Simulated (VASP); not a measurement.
Write the native input for VASP 6.6.1 that does the following.

- Task: single point
- Functional: PBE
- Potentials or basis: VASP PAW PBE potentials, release 64 (B)
- Cutoff: 500 eV
- k mesh: 12 × 12 × 10
- Occupations: gaussian, width 0.1 eV
- Spin: no spin polarisation
- Dipole correction: no
- Further INCAR settings: ALGO = Normal; EDIFF = 1e-06; NBANDS = 18

The structure of B lies in POSCAR:

```
B
1.0
    3.2402969286      0.0000000000      0.0000000000
    0.0000000000      3.2402969286      0.0000000000
    0.0000000000      0.0000000000      3.9391657208
B
6
Direct
    0.0000000000      0.0000000000      0.2500000000
    0.0000000000      0.0000000000      0.7500000000
    0.6054675395      0.2556807639      0.5000000000
    0.3945324605      0.7443192361      0.5000000000
    0.7443192361      0.6054675395      0.0000000000
    0.2556807639      0.3945324605      0.0000000000
```

The input as run:

INCAR

```
PREC = Accurate ; ENCUT = 500
EDIFF = 1E-6 ; ISMEAR = 0
SIGMA = 0.1 ; LREAL = F
LASPH = T ; NELM = 120
ALGO = Normal ; ISIF = 2
LWAVE = F ; LCHARG = F
GGA = PE ; NBANDS = 18
GGA_COMPAT = F
```

KPOINTS

```
Automatic mesh
0
Gamma
  12 12 10
```

Potentials or basis: VASP PAW PBE potentials, release 64 (B).

Run with:

```bash
$ cat potpaw_PBE.64/B/POTCAR > POTCAR
$ mpirun -np 1 vasp_std > vasp.out
```

Results of the run:

| Quantity | Value |
| --- | --- |
| Pressure | 0.0 GPa |
| Largest force | 0.012 eV/Å |
| Band gap on the k mesh | zero (bands 9 and 10 overlap by 5.26 eV) |

Wall time 110 s on 1 thread of Intel Xeon 8481C, with other jobs on the host, peak memory 0.22 GiB.
